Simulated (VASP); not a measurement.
# Be3AgRh4: single point with PBE

The system is Be3AgRh4.

```
Be Ag Rh
1.0
     2.75346    0.00000    0.00000
    -1.37673    2.38456    0.00000
     0.00000    0.00000   15.13553
Be Ag Rh
3 1 4
Direct
  0.66667 0.33333 0.50000
  0.33333 0.66667 0.27125
  0.33333 0.66667 0.72875
  0.66667 0.33333 0.00000
  0.00000 0.00000 0.16096
  0.00000 0.00000 0.61359
  0.00000 0.00000 0.38641
  0.00000 0.00000 0.83904
```

```
Program                : VASP 6.6.1
Task                   : single point
Functional             : PBE
Potentials or basis    : VASP PAW PBE potentials, release 64 (Be, Ag, Rh_pv)
Cutoff                 : 520 eV
k mesh                 : 12 × 12 × 2
Occupations            : gaussian, width 0.1 eV
Spin                   : no spin polarisation
Dipole correction      : no
Further INCAR settings : ALGO = Fast; EDIFF = 1e-06; NBANDS = 48
```

The pressure is 0.0 GPa, the largest force is 0.018 eV/Å and the band gap on the k mesh is zero (an odd number of electrons rules out a gap without spin polarisation).

Forces in eV/Å, atoms in the order of the input:
```
Be   0.000  0.000  0.000
Be   0.000  0.000  0.009
Be   0.000  0.000 -0.009
Ag   0.000  0.000  0.000
Rh   0.000  0.000 -0.018
Rh   0.000  0.000  0.001
Rh   0.000  0.000 -0.001
Rh   0.000  0.000  0.018
```

Levels at points of the mesh, in eV from the Fermi level:
| k point | band 33 | band 34 | band 35 | band 36 | band 37 | band 38 | band 39 | band 40 | band 41 | band 42 |
| --- | --- | --- | --- | --- | --- | --- | --- | --- | --- | --- |
| (0.00, 0.00, 0.00) | -2.02 | -1.99 | -0.62 | -0.62 | -0.43 | -0.43 | -0.40 | -0.16 | -0.16 | -0.12 |
| (0.50, 0.00, 0.00) | -0.64 | -0.27 | 0.16 | 0.28 | 0.91 | 0.92 | 1.01 | 1.01 | 1.37 | 1.54 |
| (0.00, 0.00, 0.50) | -2.03 | -1.89 | -0.84 | -0.62 | -0.62 | -0.43 | -0.43 | -0.15 | -0.15 | -0.13 |
| (0.50, 0.00, 0.50) | -0.73 | -0.71 | 0.15 | 0.91 | 0.92 | 1.01 | 1.01 | 1.07 | 1.22 | 1.32 |

Run time: 2.8 min on 1 thread of AMD EPYC 7R13 Processor (Zen 3) (shared host), peak memory 0.28 GiB.
